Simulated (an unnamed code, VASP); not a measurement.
## MgZn5S6: VASP beside the unnamed code

```
CELL_PARAMETERS angstrom
6.71944 0.00000 0.00000
-3.35972 5.81921 0.00000
0.00000 0.00000 6.34145
ATOMIC_POSITIONS crystal
Mg 0.00000 0.00000 0.50389
Zn 0.33680 0.33680 0.00522
Zn 0.00000 0.66320 0.00522
Zn 0.66320 0.00000 0.00522
Zn 0.66667 0.33333 0.50478
Zn 0.33333 0.66667 0.50478
S 0.34431 0.34431 0.37728
S 0.00000 0.65569 0.37728
S 0.65569 0.00000 0.37728
S 0.66667 0.33333 0.87816
S 0.33333 0.66667 0.87816
S 0.00000 0.00000 0.89271
```

Alike in both runs: task relaxation of cell and atoms; functional PBE; k mesh 6 × 6 × 4; occupations gaussian, width 0.02 eV; no spin polarisation.

|  | VASP | unnamed code |
| --- | --- | --- |
| version | VASP 6.6.1 | unnamed code |
| potentials or method | VASP PAW PBE potentials, release 64 (Mg, Zn, S) | scalar-relativistic, plane waves, PAW |
| plane-wave cutoff (eV) | 600 | 420 |
| valence electrons in the cell | 98 | 106 |

The unnamed code gave:

- gap on the k mesh at the Fermi level, each at its own relaxed structure (eV): 2.25
- relaxed volume (Å³/atom): 20.66
- relaxed length of the cell vector where the two differ most in proportion (Å): 6.341

Estimate VASP's values.

gap on the k mesh at the Fermi level, each at its own relaxed structure (eV): 2.24; relaxed volume (Å³/atom): 20.69; relaxed length of the cell vector where the two differ most in proportion (Å): 6.344.

VASP's potentials hold 98 valence electrons a cell and the unnamed code's 106, so a difference there can come from the potentials and not from the codes.

Cost of the runs:

|  | VASP | unnamed code |
| --- | --- | --- |
| wall time | not given | 15 s |
| run on | 1 core | 4 threads |
| processor | virtual AMD Turin | Intel Xeon Platinum 8488C (Sapphire Rapids) |
| launch command | `mpirun -np 1 vasp_std > vasp.out` | `dft run input.yaml --threads 4 --pin off --max-ram 8192MiB --backend cpu --events-out ev --progress --plain --runs-dir out` |

Each time is that of a single run on a shared host, so it is rough. The unnamed code's time covers its whole relaxation, of 2 steps. The unnamed code was a development build. These times show the scale of the cost.
